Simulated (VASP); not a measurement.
## BN: single point with r2SCAN

Crystal: BN.

```
B N
1.0
     0.00907    1.81300    1.81300
     1.82207    0.00000    1.82207
     1.81300    1.81300    0.00907
B N
1 1
Direct
  0.00000 0.00000 0.00000
  0.75000 0.75000 0.75000
```

This cell differs from its parent crystal: strain +0.0100 x Voigt [0, 0, 0, 0, 1, 0].

| Property | Result |
| --- | --- |
| Program | VASP 6.6.1 |
| Task | single point |
| Functional | r2SCAN |
| Potentials or basis | VASP PAW PBE potentials, release 64 (B_h, N_h) |
| Cutoff | 1460 eV |
| k mesh | 12 × 12 × 12 |
| Occupations | gaussian, width 0.05 eV |
| Spin | no spin polarisation |
| Dipole correction | no |
| Further INCAR settings | ALGO = Normal; EDIFF = 1e-06; NBANDS = 11 |

```yaml
Pressure: -5.6 GPa
Band_gap_on_the_k_mesh: 4.95 eV (least direct gap 9.35 eV)
```

Stress tensor (GPa, compression positive):
```
-5.54  0.00 -4.52
 0.00 -5.59  0.00
-4.52  0.00 -5.54
```

Levels at points of the mesh, in eV from the valence-band top:
```csv
k point,band 1,band 2,band 3,band 4,band 5,band 6,band 7,band 8
"(0.00, 0.00, 0.00)",-21.20,-0.04,-0.02,0.00,9.35,9.45,9.62,10.92
"(0.50, 0.00, 0.00)",-16.90,-11.00,-2.06,-2.04,10.54,11.31,11.46,16.30
"(0.00, 0.50, 0.00)",-16.99,-11.02,-1.98,-1.97,10.72,11.39,11.53,16.28
"(0.50, 0.50, 0.00)",-15.54,-9.27,-5.06,-5.06,4.96,9.74,19.10,19.11
"(0.50, 0.00, 0.50)",-15.54,-9.27,-5.15,-4.97,4.95,9.75,19.11,19.13
```

It took 8.6 min on 1 thread of AMD EPYC 7R43 64-Core Processor (Zen 3), on a shared host, peak memory 0.26 GiB.

Caveat: the cell differs from its parent crystal (strain +0.0100 x Voigt [0, 0, 0, 0, 1, 0]); the cell stands under tension; the PAW data sets were made with another functional, which shifts forces and pressure a little. A k mesh can miss the band edges.
